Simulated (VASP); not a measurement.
# SnTe (P1) in VASP: a series of runs, part 2 of 2

VASP 6.6.1.

**3. Single point, LDA**

INCAR

```
SYSTEM = SnTe
PREC = Accurate
ENCUT = 500
EDIFF = 1E-6
ISMEAR = 0
SIGMA = 0.01
LREAL = .False.
LASPH = .True.
NELM = 120
ALGO = Normal
ISIF = 2
LWAVE = .False.
LCHARG = .False.
GGA = CA
NBANDS = 17
GGA_COMPAT = .False.
```

KPOINTS

```
regular mesh
0
Gamma
  3 3 3
  0 0 0
```

POSCAR

```
SnTe
1.0
   -0.0585800000      3.6242200000      3.5776500000
    3.5528700000     -0.0677500000      3.5868200000
    3.6420900000      3.7226100000     -0.1569700000
Sn Te
1 1
Direct
    0.9990900000      0.9954000000      0.0050000000
    0.7486979579      0.7519457252      0.7577664569
```

Potentials or basis: VASP PAW LDA potentials, release 64 (Sn_d, Te).

Started as:

```bash
$ cat potpaw_LDA.64/Sn_d/POTCAR potpaw_LDA.64/Te/POTCAR > POTCAR
$ mpirun -np 1 vasp_std > vasp.out
```

OUTCAR:

```text
SYSTEM = SnTe
   PREC = Accurate
   ENCUT = 500
   EDIFF = 1E-6
   ISMEAR = 0
   LREAL = .False.
   LASPH = .True.
   NELM = 120
   ISIF = 2
   GGA = CA

 ion  position               nearest neighbor table
   1  0.999  0.995  0.005-   2 3.06   2 3.16   2 3.20   2 3.29
   2  0.749  0.752  0.758-   1 3.06   1 3.16   1 3.20   1 3.29

  Warning from LATTYP: Got some problem with cell dimensions!
  Tried to take original basis but could not verify dimensions!
  LATTYP: Found a triclinic cell.
 ALAT       =     8.9788488720
 B/A-ratio  =     0.5623254085
 C/A-ratio  =     0.5856562917
 COS(alpha) =     0.0095695641
 COS(beta)  =     0.3163967810
 COS(gamma) =     0.8572024778

  Lattice vectors:

 A1 = (   3.4636500000,  -3.8581100000,   7.3306100000)
 A2 = (   3.5528700000,  -0.0677500000,   3.5868200000)
 A3 = (  -3.7006700000,  -0.0983900000,   3.7346200000)

Analysis of symmetry for initial positions (statically):
=====================================================================
 Subroutine PRICEL returns:
 Original cell was already a primitive cell.

 Routine SETGRP: Setting up the symmetry group for a
 triclinic supercell.

 Subroutine GETGRP returns: Found  1 space group operations
 (whereof  1 operations were pure point group operations)
 out of a pool of  2 trial point group operations.

The static configuration has the point symmetry C_1 .

Analysis of symmetry for dynamics (positions and initial velocities):
=====================================================================
 Subroutine PRICEL returns:
 Original cell was already a primitive cell.

 Routine SETGRP: Setting up the symmetry group for a
 triclinic supercell.

 Subroutine GETGRP returns: Found  1 space group operations
 (whereof  1 operations were pure point group operations)
 out of a pool of  2 trial point group operations.

The dynamic configuration has the point symmetry C_1 .

 Subroutine INISYM returns: Found  1 space group operations
 (whereof  1 operations are pure point group operations),
 and found     1 'primitive' translations

----------------------------------------------------------------------------------------

                                     Primitive cell

  volume of cell :      98.3484

  direct lattice vectors                    reciprocal lattice vectors
    -0.058580000  3.624220000  3.577650000    -0.135657428  0.138499547  0.136989465
     3.552870000 -0.067750000  3.586820000     0.141202937 -0.132395869  0.136431296
     3.642090000  3.722610000 -0.156970000     0.134641787  0.131380228 -0.130885787

  length of vectors
     5.092934493  5.049034859  5.210305592     0.237384026  0.236813078  0.229173001

  position of ions in fractional coordinates (direct lattice)
     0.999090000  0.995400000  0.005000000
     0.748697958  0.751945725  0.757766457

  ion indices of the primitive-cell ions
   primitive index   ion index
                 1           1
                 2           2

----------------------------------------------------------------------------------------

 KPOINTS: regular mesh

Automatic generation of k-mesh.
 Grid dimensions read from file:
 generate k-points for:    3    3    3

 Generating k-lattice:

  Cartesian coordinates                     Fractional coordinates (reciprocal lattice)
    -0.045219143  0.046166516  0.045663155     0.333333333  0.000000000  0.000000000
     0.047067646 -0.044131956  0.045477099     0.000000000  0.333333333  0.000000000
     0.044880596  0.043793409 -0.043628596    -0.000000000 -0.000000000  0.333333333

  Length of vectors
     0.079128009  0.078937693  0.076391000

  Shift w.r.t. Gamma in fractional coordinates (k-lattice)
     0.000000000  0.000000000  0.000000000

 Subroutine IBZKPT returns following result:
 ===========================================

 Found     14 irreducible k-points:

 Following reciprocal coordinates:
            Coordinates               Weight
  0.000000  0.000000  0.000000      1.000000
  0.333333 -0.000000 -0.000000      2.000000
  0.000000  0.333333  0.000000      2.000000
  0.333333  0.333333  0.000000      2.000000
 -0.333333  0.333333  0.000000      2.000000
  0.000000  0.000000  0.333333      2.000000
  0.333333  0.000000  0.333333      2.000000
 -0.333333  0.000000  0.333333      2.000000
 -0.000000  0.333333  0.333333      2.000000
  0.333333  0.333333  0.333333      2.000000
 -0.333333  0.333333  0.333333      2.000000
  0.000000 -0.333333  0.333333      2.000000
  0.333333 -0.333333  0.333333      2.000000
 -0.333333 -0.333333  0.333333      2.000000
   k-points           NKPTS =     14   k-points in BZ     NKDIM =     14   number of bands    NBANDS=     17
   number of dos      NEDOS =    301   number of ions     NIONS =      2
   total plane-waves  NPLWV =  64000
   dimension x,y,z NGX =    40 NGY =   40 NGZ =   40
   dimension x,y,z NGXF=    80 NGYF=   80 NGZF=   80
   ions per type =               1   1
   NGX,Y,Z   is equivalent  to a cutoff of  13.06, 13.17, 12.76 a.u.
   NGXF,Y,Z  is equivalent  to a cutoff of  26.11, 26.34, 25.53 a.u.
 SYSTEM =  SnTe
   PREC   = accura    normal or accurate (medium, high low for compatibility)
   ISTART =      0    job   : 0-new  1-cont  2-samecut
   ICHARG =      2    charge: 1-file 2-atom 10-const
   ISPIN  =      1    spin polarized calculation?
   LNONCOLLINEAR =      F non collinear calculations
   LSORBIT =      F    spin-orbit coupling
   LASPH  =      T    aspherical Exc in radial PAW
   ENCUT  =  500.0 eV  36.75 Ry    6.06 a.u.   9.29  9.21  9.50*2*pi/ulx,y,z
   NELM   =    120;   NELMIN=  2; NELMDL= -5     # of ELM steps
   EDIFF  = 0.1E-05   stopping-criterion for ELM
   LREAL  =      F    real-space projection
   EDIFFG = 0.1E-04   stopping-criterion for IOM
   NSW    =      0    number of steps for IOM
   IBRION =     -1    ionic relax: 0-MD 1-quasi-New 2-CG
   NFREE  =      0    steps in history (QN), initial steepest desc. (CG)
   ISIF   =      2    stress and relaxation
   ISYM   =      2    0-nonsym 1-usesym 2-fastsym
   POTIM  = 0.5000    time-step for ionic-motion
   TEBEG  =    0.0;   TEEND  =   0.0 temperature during run
   PSTRESS=    0.0 pullay stress
   NELECT =      20.0000    total number of electrons
   NUPDOWN=      -1.0000    fix difference up-down
   EMIN   =  10.00;   EMAX   =-10.00  energy-range for DOS
   EFERMI =   0.00;   METHOD = LEGACY
   ISMEAR =     0;   SIGMA  =   0.01  broadening in eV -4-tet -1-fermi 0-gaus
   EFERMI_NEDOS =   21; number of points for ismear=-14 and -15
   IALGO  =     38    algorithm
   IMIX   =      4    mixing-type and parameters
     AMIX     =   0.40;   BMIX     =  1.00
     AMIX_MAG =   1.60;   BMIX_MAG =  1.00
  volume/ion in A,a.u.               =      49.17       331.84
  Fermi-wavevector in a.u.,A,eV,Ry     =   0.962710  1.819259 12.610033  0.926811
  Thomas-Fermi vector in A             =   2.092193
   LORBIT       =      0    0 simple, 1 ext, 2 COOP (PROOUT), +10 PAW based schemes
   GGA     = CA    functional components
   LHFCALC =     F    Hartree Fock is set to
   AEXX    =    0.0000 exact exchange contribution
   IVDW    =     0    specifies the selected vdW correction
   LEPSILON=     F    determine dielectric tensor
   LRPA    =     F    only Hartree local field effects (RPA)
 non-spin polarized calculation
 Gauss-broadening in eV      SIGMA  =   0.01
  energy-cutoff  :      500.00
  volume of cell :       98.35
 maximum number of plane-waves:      2513
 NGX is ok and might be reduce to    40

 number of electron      20.0000002 magnetization

 Free energy of the ion-electron system (eV)
  ---------------------------------------------------
  ext. energy  EPLUGINS =         0.00000000
  ---------------------------------------------------
  free energy    TOTEN  =        -8.02207777 eV

  energy without entropy =       -8.02207777  energy(sigma->0) =       -8.02207777

 E-fermi :   2.0401     XC(G=0):  -7.6537

 val. band max:        1.9967917359   @ k =  -0.3333   0.0000   0.3333
 cond. band min:       2.7161929889   @ k =  -0.0000   0.3333   0.3333
 fundamental gap:      0.7194012530
 Fermi energy:         2.0400730289

 k-point     1 :       0.0000    0.0000    0.0000
  band No.  band energies     occupation
      1     -19.1803      2.00000
      2     -19.1796      2.00000
      3     -19.1701      2.00000
      4     -19.1642      2.00000
      5     -19.1612      2.00000
      6      -8.8605      2.00000
[... 257 lines left out ...]
      4     -19.1640      2.00000
      5     -19.1602      2.00000
      6      -8.2361      2.00000
[... 9 lines left out ...]
     16       9.4528      0.00000
     17      11.1396      0.00000

------------------------ aborting loop because EDIFF is reached ----------------------------------------

  FORCE on cell =-STRESS in cart. coord.  units (eV):
  Direction    XX          YY          ZZ          XY          YZ          ZX
  --------------------------------------------------------------------------------------
  -------------------------------------------------------------------------------------
  Total       -2.0854230     -2.2123077     -2.1429667      0.0804384      0.1013938      0.0620405
  in kB      -33.9732617    -36.0403181    -34.9106959      1.3104072      1.6517880      1.0106907
  external PRESSURE =     -34.9747586 kB  Pullay stress =       0.0000000 kB

 VOLUME and BASIS-vectors are now :
 -----------------------------------------------------------------------------
  energy-cutoff  :      500.00
  volume of cell :       98.35
      direct lattice vectors                 reciprocal lattice vectors
    -0.058580000  3.624220000  3.577650000    -0.135657428  0.138499547  0.136989465
     3.552870000 -0.067750000  3.586820000     0.141202937 -0.132395869  0.136431296
     3.642090000  3.722610000 -0.156970000     0.134641787  0.131380228 -0.130885787

 POSITION                                       TOTAL-FORCE (eV/Angst)
 -----------------------------------------------------------------------------------
      3.49621      3.57210      7.14393         0.120646      0.062873      0.051411
      5.38756      5.48337      5.25673        -0.120646     -0.062873     -0.051411
 -----------------------------------------------------------------------------------
    total drift:                                0.000178      0.000403     -0.000355

  FREE ENERGIE OF THE ION-ELECTRON SYSTEM (eV)
  ---------------------------------------------------
  free  energy   TOTEN  =        -8.0220777677 eV

  energy  without entropy=       -8.0220777677  energy(sigma->0) =       -8.02207777
```

OSZICAR:

```text
N       E                     dE             d eps       ncg     rms          rms(c)
DAV:   1     0.119434940188E+03    0.11943E+03   -0.89856E+03   476   0.112E+03
DAV:   2     0.320079040890E+01   -0.11623E+03   -0.11361E+03   501   0.280E+02
DAV:   3    -0.781698414700E+01   -0.11018E+02   -0.10971E+02   624   0.866E+01
DAV:   4    -0.816385942447E+01   -0.34688E+00   -0.34670E+00   550   0.168E+01
DAV:   5    -0.818033155813E+01   -0.16472E-01   -0.16471E-01   682   0.344E+00    0.383E+00
DAV:   6    -0.803103363523E+01    0.14930E+00   -0.40532E-01   616   0.303E+00    0.250E+00
DAV:   7    -0.802394148806E+01    0.70921E-02   -0.64688E-02   497   0.999E-01    0.101E+00
DAV:   8    -0.802212423213E+01    0.18173E-02   -0.69015E-03   576   0.566E-01    0.180E-01
DAV:   9    -0.802202356724E+01    0.10066E-03   -0.17048E-03   607   0.224E-01    0.499E-02
DAV:  10    -0.802205139003E+01   -0.27823E-04   -0.17250E-04   562   0.690E-02    0.279E-02
DAV:  11    -0.802207757271E+01   -0.26183E-04   -0.31330E-05   548   0.263E-02    0.133E-02
DAV:  12    -0.802207776770E+01   -0.19499E-06   -0.26754E-06   471   0.966E-03
   1 F= -.80220778E+01 E0= -.80220778E+01  d E =-.305902E-11
```

stdout:

```text
POSCAR found type information on POSCAR SnTe
 POSCAR found :  2 types and       2 ions
 scaLAPACK will be used
 LDA part: xc-table for (Slater(with rela. corr.)+CA(PZ))
 , standard interpolation
 POSCAR, INCAR and KPOINTS ok, starting setup
 FFT: planning ... GRIDC
 FFT: planning ... GRID_SOFT
 FFT: planning ... GRID
 WAVECAR not read
 entering main loop
```

Wall time 22 s (1 thread of Intel Xeon 8481C, shared host); peak memory 0.2 GiB.

Results:

```
Free energy            : -8.0221 eV
Pressure               : -3.5 GPa
Largest force          : 0.145 eV/Å
Band gap on the k mesh : 0.72 eV (least direct gap 0.96 eV)
```

Forces in eV/Å, atoms in the order of the input:
```
Sn   0.121  0.063  0.051
Te  -0.121 -0.063 -0.051
```

Caveat: the k points lie up to 0.50 Å⁻¹ apart; semilocal functionals underestimate gaps, and a narrow one can read as zero; spin-orbit coupling is left out, which moves the levels of the heavy elements. A k mesh can miss the band edges.

**4. Single point, LDA**

This run uses another cell than the first one, of 48.93 Å³/atom.

INCAR

```
  PREC = Accurate
  ENCUT = 500
  EDIFF = 1E-6
  ISMEAR = 0
  SIGMA = 0.01
  LREAL = False
  LASPH = True
  NELM = 120
  ALGO = Normal
  ISIF = 2
  LWAVE = False
  LCHARG = False
  GGA = CA
  NBANDS = 17
  GGA_COMPAT = False
```

KPOINTS

```
Automatic mesh
0
Gamma
  3 3 3
```

POSCAR

```
SnTe
1.0
   -0.0584822035      3.6181695380      3.5716772844
    3.5469386534     -0.0676368946      3.5808319755
    3.6360097049      3.7163952806     -0.1567079461
Sn Te
1 1
Direct
    0.9990900000      0.9954000000      0.0050000000
    0.7481500000      0.7514000000      0.7582900000
```

Started as:

```bash
$ cat potpaw_LDA.64/Sn_d/POTCAR potpaw_LDA.64/Te/POTCAR > POTCAR
$ mpirun -np 1 vasp_std > vasp.out
```

Run time: 15 s. Hardware: 1 thread of Intel Xeon 8481C, shared host; peak memory 0.2 GiB.

The run converged. Its results:

* Free energy: -8.0328 eV
* Pressure: -3.4 GPa
* Largest force: 0.148 eV/Å
* Band gap on the k mesh: 0.71 eV (least direct gap 0.95 eV)

Forces in eV/Å, atoms in the order of the input:
```
Sn   0.125  0.066  0.045
Te  -0.125 -0.066 -0.045
```

Stress tensor (GPa, compression positive):
```
-3.33  0.13  0.11
 0.13 -3.53  0.18
 0.11  0.18 -3.42
```

Levels at points of the mesh, in eV from the valence-band top:
```csv
k point,band 8,band 9,band 10,band 11,band 12,band 13
"(0.00, 0.00, 0.00)",-1.45,-1.25,-1.20,1.29,1.52,1.84
```

Caveat: the k points lie up to 0.50 Å⁻¹ apart; semilocal functionals underestimate gaps, and a narrow one can read as zero; spin-orbit coupling is left out, which moves the levels of the heavy elements.

**5. Overview**

| cell | gap on the mesh (eV) | pressure (GPa) | largest force (eV/Å) |
| --- | --- | --- | --- |
| a = 5.093, b = 5.049, c = 5.210 Å, angles 62.6, 61.4, 61.2°, 2 atoms, atomic positions A | 0.72 | -3.5 | 0.14 |
| a = 5.093, b = 5.049, c = 5.210 Å, angles 62.6, 61.4, 61.2°, 2 atoms, atomic positions B | 0.72 | -3.5 | 0.15 |
| a = 5.084, b = 5.041, c = 5.202 Å, angles 62.6, 61.4, 61.2°, 2 atoms, atomic positions C | 0.71 | -3.4 | 0.15 |

Alike in all rows: task single point; level LDA; potentials or basis VASP PAW LDA potentials, release 64 (Sn_d, Te); no spin polarisation; k mesh 3 × 3 × 3; cutoff (eV) 500; smearing gaussian 0.01 eV.

Caveats: all runs use coarse meshes; semilocal functionals underestimate gaps, and a narrow one can read as zero; spin-orbit coupling is left out, which moves the levels of the heavy elements.

Total energies depend on the potentials used, so only differences within one code and one set of settings carry meaning.
